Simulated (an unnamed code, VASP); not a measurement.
# Two plane-wave programs on PtAuC6N6

```
Pt C Au N
1.0
     0.00000    5.45936    5.45936
     5.45936    0.00000    5.45936
     5.45936    5.45936    0.00000
Pt C Au N
1 6 1 6
Direct
  0.50000 0.50000 0.50000
  0.79325 0.20675 0.20675
  0.20675 0.79325 0.20675
  0.20675 0.20675 0.79325
  0.20675 0.79325 0.79325
  0.79325 0.20675 0.79325
  0.79325 0.79325 0.20675
  0.00000 0.00000 0.00000
  0.68622 0.31378 0.31378
  0.31378 0.68622 0.31378
  0.31378 0.31378 0.68622
  0.31378 0.68622 0.68622
  0.68622 0.31378 0.68622
  0.68622 0.68622 0.31378
```

Alike in both runs: task relaxation of cell and atoms; functional PBE; k mesh 6 × 6 × 6; occupations gaussian, width 0.1 eV; collinear spin.

|  | VASP | unnamed code |
| --- | --- | --- |
| version | VASP 6.6.1 | unnamed code |
| potentials or method | VASP PAW PBE potentials, release 64 (Pt, C, Au, N) | scalar-relativistic, plane waves, PAW |
| plane-wave cutoff (eV) | 600 | 420 |
| valence electrons in the cell | 75 | 91 |

VASP gave:

* gap on the k mesh at the Fermi level, each at its own relaxed structure (eV): none
* net moment per atom (μB): 0.07
* size of the moment on the site where the two differ most (μB): 0.07
* relaxed volume (Å³/atom): 23.28
* relaxed length of the cell vector where the two differ most in proportion (Å): 7.725

Question: Estimate the unnamed code's values.

Answer: gap on the k mesh at the Fermi level, each at its own relaxed structure (eV): none; net moment per atom (μB): 0.07; size of the moment on the site where the two differ most (μB): 0.03; relaxed volume (Å³/atom): 23.33; relaxed length of the cell vector where the two differ most in proportion (Å): 7.730.

Site moments also hang on the region over which each program counts them. A gap of «none» marks a metal or a gap that the smearing closes. VASP's potentials hold 75 valence electrons a cell and the unnamed code's 91, so a difference there can come from the potentials and not from the codes. The unnamed code's warnings: xc potential rough in thin density.

Neither program's run includes spin-orbit coupling. Noted on VASP's run: the standard files for N, O and F lose accuracy on very short bonds.

How long it took:

- unnamed code: 91 s of wall time on 1 thread of an AMD EPYC 9R45 (Zen 5), started by `dft run input.yaml --threads 1 --pin off --max-ram 2560MiB --backend cpu --events-out ev --progress --plain --runs-dir out`.

Each time is that of a single run on a host shared with other jobs, which can slow it. The unnamed code's time covers its whole relaxation, of 5 steps. The unnamed code was a development build. These times show the scale of the cost.
